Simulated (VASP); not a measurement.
A run of VASP 6.6.1 is set up as follows.

The input INCAR:

```
SYSTEM = Si
  PREC = Accurate
  ENCUT = 520
  EDIFF = 1E-6
  ISMEAR = 0
  SIGMA = 0.15
  LREAL = .FALSE.
  LASPH = .TRUE.
  NELM = 80
  ALGO = Normal
  ISIF = 2
  LWAVE = .FALSE.
  LCHARG = .FALSE.
  NBANDS = 26
```

Contents of KPOINTS:

```
Automatic mesh
0
G
  14 14 14
  0 0 0
```

POSCAR

```
Si
1.0
    1.3255333431     -2.2958910974      4.5417424135
    1.3255333431     -2.2958910974     -4.5417424135
    2.6510666862      4.5917821948      0.0000000000
Si
8
Direct
    0.4583333333      0.2083333333      0.1666666667
    0.9583333333      0.7083333333      0.1666666667
    0.4583333333      0.2083333333      0.6666666667
    0.9583333333      0.7083333333      0.6666666667
    0.0416666667      0.2916666667      0.3333333333
    0.5416666667      0.7916666667      0.3333333333
    0.0416666667      0.2916666667      0.8333333333
    0.5416666667      0.7916666667      0.8333333333
```

Potentials or basis: VASP PAW LDA potentials, release 64 (Si).

Command:

```console
$ cat potpaw_LDA.64/Si/POTCAR > POTCAR
$ mpirun -np 1 vasp_std > vasp.out
```

(1) What does it give for the band gap on the k mesh?

(2) Predict the pressure.

Answers

(1) zero (bands 16 and 17 overlap by 2.76 eV).

(2) 0.0 GPa.

Run time: the LDA single point behind this (8 atoms in its input) took 7.8 min of wall time on one MPI rank of AMD EPYC 9R45 (Zen 5). The host was shared with other jobs.
